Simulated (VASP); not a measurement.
Input of a VASP 6.6.1 run:

The input INCAR:

```
SYSTEM = CdInS2
PREC = Accurate ; ENCUT = 520
EDIFF = 1E-7 ; ISMEAR = 0
SIGMA = 0.15 ; LREAL = .False.
LASPH = .True. ; NELM = 60
ALGO = Normal ; ISIF = 2
LWAVE = .False. ; LCHARG = .False.
GGA = PE ; NBANDS = 26
```

File KPOINTS:

```
regular mesh
0
Gamma
  15 15 8
  0 0 0
```

POSCAR

```
CdInS2
1.0
    4.1848172395      0.0000000000      0.0000000000
   -2.0924086197      3.6241580396      0.0000000000
    0.0000000000      0.0000000000      6.1382899268
Cd In S
1 1 2
Direct
    0.0000000000      0.0000000000      0.0000000000
    0.0000000000      0.0000000000      0.5000000000
    0.6666666667      0.3333333333      0.7578554487
    0.3333333333      0.6666666667      0.2421445513
```

Potentials or basis: VASP PAW PBE potentials, release 64 (Cd, In_d, S).

Launch:

```sh
$ cat potpaw_PBE.64/Cd/POTCAR potpaw_PBE.64/In_d/POTCAR potpaw_PBE.64/S/POTCAR > POTCAR
$ mpirun -np 1 vasp_std > vasp.out
```

Q: Predict the largest force.

A: 0.164 eV/Å.

Q: Estimate the pressure.

A: -1.1 GPa.

Q: Predict the band gap on the k mesh.

A: Zero (an odd number of electrons rules out a gap without spin polarisation).

Stress tensor (GPa, compression positive):
```
-4.61  0.00  0.00
 0.00 -4.61  0.00
 0.00  0.00  6.03
```

Caveat: the stress differs along the axes, from -5 to 6 GPa; spin-orbit coupling is left out, which moves the levels of the heavy elements; an odd number of electrons without spin polarisation forces a metal; a magnetic or distorted state may lie lower.

Cost: the PBE single point behind this (4 atoms in its input) needed 11 min (wall time) on one MPI rank of Intel Xeon 8259CL. The host was shared with other jobs.
